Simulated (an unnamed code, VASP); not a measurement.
Two plane-wave programs on B4As3N

```
N B As
1.0
     4.51548    0.00000    0.00000
     0.00000    4.51548    0.00000
     0.00000    0.00000    4.51548
N B As
1 4 3
Direct
  0.00000 0.00000 0.00000
  0.77843 0.77843 0.77843
  0.22157 0.22157 0.77843
  0.22157 0.77843 0.22157
  0.77843 0.22157 0.22157
  0.50000 0.50000 0.00000
  0.50000 0.00000 0.50000
  0.00000 0.50000 0.50000
```

Alike in both runs: task single point; functional PBE; k mesh 6 × 6 × 6; occupations fermi-dirac, width 0.02 eV; non-collinear spin, spin-orbit coupling.

|  | VASP | unnamed code |
| --- | --- | --- |
| version | VASP 6.6.1 | unnamed code |
| potentials or method | VASP PAW PBE potentials, release 64 (N, B, As) | plane waves, PAW |
| plane-wave cutoff (eV) | 520 | 420 |
| valence electrons in the cell | 32 | 62 |

```csv
,VASP,unnamed code,unnamed code less VASP
pressure (GPa),3.0,2.2,-0.76
rms of the force components (eV/Å),0.110,0.084,-0.0262
```

VASP's potentials hold 32 valence electrons a cell and the unnamed code's 62, so a difference there can come from the potentials and not from the codes.

Cost of the runs:

|  | VASP | unnamed code |
| --- | --- | --- |
| wall time | not given | 14 s |
| run on | 1 core | 4 threads |
| processor | Intel Xeon Platinum 8375C (Ice Lake) | Arm Neoverse V1 |
| launch command | `mpirun -np 1 vasp_ncl > vasp.out` | `dft run input.yaml --threads 4 --pin off --max-ram 6451MiB --backend cpu --events-out ev --progress --plain --runs-dir out` |

Each time is that of a single run on a host shared with other jobs, which can slow it. A time includes anything else that the run computed. The unnamed code was a development build. These times show the scale of the cost.
